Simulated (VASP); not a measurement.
## SiO2: single point with r2SCAN

The system is SiO2.

```
CELL_PARAMETERS angstrom
-1.84740 1.84740 3.93052
1.84740 -1.84740 3.93052
1.84740 1.84740 -3.93052
ATOMIC_POSITIONS crystal
Si 0.00000 0.00000 0.00000
Si 0.75000 0.25000 0.50000
O 0.37500 0.35767 0.48267
O 0.10767 0.62500 0.98267
O 0.64233 0.12500 0.01733
O 0.87500 0.89233 0.51733
```

```
Program             : VASP 6.6.1
Task                : single point
Functional          : r2SCAN
Potentials or basis : VASP PAW PBE potentials, release 64 (Si, O)
Cutoff              : 520 eV
k mesh              : 8 × 8 × 8
Occupations         : gaussian, width 0.02 eV
Spin                : no spin polarisation
```

* Pressure: 30.8 GPa
* Largest force: 0.043 eV/Å
* Band gap on the k mesh: 7.52 eV (least direct gap 7.86 eV)

Forces on the atoms (eV/Å):
```
Si   0.000  0.000  0.000
Si   0.000  0.000  0.000
O    0.043  0.000  0.000
O    0.000  0.043  0.000
O    0.000 -0.043  0.000
O   -0.043  0.000  0.000
```

Stress tensor (GPa, compression positive):
```
30.60  0.00  0.00
 0.00 30.60  0.00
 0.00  0.00 31.26
```

Levels at points of the mesh, in eV from the valence-band top:
```csv
k point,band 13,band 14,band 15,band 16,band 17,band 18,band 19,band 20
"(0.00, 0.00, 0.00)",-0.84,-0.84,-0.44,-0.44,7.52,8.01,10.02,10.02
"(0.50, 0.00, 0.00)",-1.45,-1.45,-0.68,-0.36,10.36,10.44,10.82,11.35
"(0.50, 0.50, 0.00)",-0.29,-0.29,0.00,0.00,11.35,11.35,12.37,12.37
"(0.50, 0.50, 0.50)",-1.35,-1.35,-0.15,-0.15,7.71,7.71,10.13,10.13
```

Run time: 3 min on 1 thread of Intel(R) Xeon(R) Platinum 8488C (Sapphire Rapids), on a shared host, peak memory 0.24 GiB.

Caveat: the cell stands under pressure; the PAW data sets were made with another functional, which shifts forces and pressure a little. A k mesh can miss the band edges.
